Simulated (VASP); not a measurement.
Here is a VASP 6.6.1 calculation.

The input INCAR:

```
SYSTEM = CdPbS2
ALGO = Normal
EDIFF = 1E-6
ENCUT = 500
GGA = PS
GGA_COMPAT = .FALSE.
ISIF = 2
ISMEAR = -1
LASPH = .TRUE.
LCHARG = .TRUE.
LELF = .TRUE.
LREAL = .FALSE.
LVHAR = .TRUE.
LWAVE = .FALSE.
NBANDS = 27
NELM = 120
PREC = Accurate
SIGMA = 0.05
```

KPOINTS

```
k-points
0
G
  3 3 3
  0 0 0
```

POSCAR

```
CdPbS2
1.0
    4.0915800000      0.0000000000      0.0000000000
    0.0000000000      4.0915800000      0.0000000000
    0.0000000000      0.0000000000      5.7944300000
Cd Pb S
1 1 2
Direct
    0.9964500000      0.0068504698      0.9969800000
    0.5011800000      0.5038300000      0.5018400000
    0.0060200000      0.9969600000      0.5036300000
    0.4986300000      0.5044400000      0.9946100000
```

Potentials or basis: VASP PAW PBE potentials, release 64 (Cd, Pb_d, S).

The run is started by

```sh
$ cat potpaw_PBE.64/Cd/POTCAR potpaw_PBE.64/Pb_d/POTCAR potpaw_PBE.64/S/POTCAR > POTCAR
$ mpirun -np 1 vasp_std > vasp.out
```

Problem. What does it give for the pressure?

Solution. -3.9 GPa.

Problem. Predict the largest force.

Solution. 0.120 eV/Å.

Stress tensor (GPa, compression positive):
```
-3.43 -0.02  0.00
-0.02 -3.43  0.00
 0.00  0.00 -4.97
```

Caveat: the k points lie up to 0.51 Å⁻¹ apart; the PAW data sets were made with another functional, which shifts forces and pressure a little.

Run time: the PBEsol single point behind this (4 atoms in its input) took 34 s (wall time) on one MPI rank of Intel Xeon (Emerald Rapids). The host was shared, so the time is rough.
